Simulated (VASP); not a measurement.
Cd3N2:

```
Cd N
1.0
     4.28421    0.00000    0.00000
    -2.14211    3.71024    0.00000
     0.00000    0.00000    5.31390
Cd N
3 2
Direct
  0.66667 0.33333 0.24227
  0.66667 0.33333 0.75773
  0.00000 0.00000 0.50000
  0.00000 0.00000 0.00000
  0.33333 0.66667 0.50000
```

The cell was generated, and may not be a known phase.

| Property | Result |
| --- | --- |
| Program | VASP 6.6.1 |
| Task | relaxation of cell and atoms |
| Functional | PBE |
| Potentials or basis | VASP PAW PBE potentials, release 64 (Cd, N) |
| Cutoff | 600 eV |
| k mesh | 3 × 3 × 2 |
| Occupations | gaussian, width 0.15 eV |
| Spin | no spin polarisation |

At the start: pressure -2.3 GPa; volume 16.89 Å³/atom.

How do energy, volume and symmetry change on relaxing?

Over 13 steps the energy falls by 297.1 meV/atom and the volume is 16.50 Å³/atom (-2.3 %); space group P-6m2 (No. 187, to 0.1 Å) before and after.

The path:
| step | energy change (eV) | largest force (eV/Å) | pressure (GPa) | volume (Å³) |
| --- | --- | --- | --- | --- |
| 1 | 0.0000 | 0.8906 | -2.29 | 84.47 |
| 2 | -0.3821 | 0.7349 | -0.39 | 81.42 |
| 3 | -0.8092 | 0.7155 | 14.75 | 71.87 |
| 4 | -0.9501 | 0.6476 | 13.62 | 72.55 |
| 5 | -1.2004 | 0.4145 | 11.61 | 74.34 |
| 6 | -0.9111 | 0.0098 | 12.93 | 76.95 |
| 7 | -1.2230 | 0.1110 | 11.38 | 75.31 |
| 8 | -1.3913 | 0.1379 | 6.31 | 78.07 |
| 9 | -1.4567 | 0.1770 | -2.93 | 85.17 |
| 10 | -1.4837 | 0.1661 | -0.32 | 82.77 |
| 11 | -1.4840 | 0.1649 | -0.03 | 82.53 |
| 12 | -1.4847 | 0.1196 | 0.00 | 82.52 |
| 13 | -1.4854 | 0.0395 | 0.07 | 82.50 |

Final structure:
```yaml
crystal:
  lattice:
    - [3.71367, 0.00000, 0.00000]
    - [-1.85684, 3.21614, 0.00000]
    - [0.00000, 0.00000, 6.90776]
  atoms:
    - { symbol: Cd, position: [0.66667, 0.33333, 0.19007] }
    - { symbol: Cd, position: [0.66667, 0.33333, 0.80993] }
    - { symbol: Cd, position: [0.00000, 0.00000, 0.50000] }
    - { symbol: N, position: [0.00000, 0.00000, 0.00000] }
    - { symbol: N, position: [0.33333, 0.66667, 0.50000] }
```

Caveat: the k points lie up to 0.65 Å⁻¹ apart in the final cell; a cell axis changed by over 15 % at a fixed basis, so the end point is rough; the relaxation stopped at a loose force limit of 0.08 eV/Å, so its end isn't a converged minimum.

Time and hardware: the PBE cell relaxation behind this (5 atoms in its input) took 6.2 min of wall time on one MPI rank of Intel Xeon 8481C. Command: `mpirun -np 1 vasp_std > vasp.out`. The host was shared, so the time is rough.
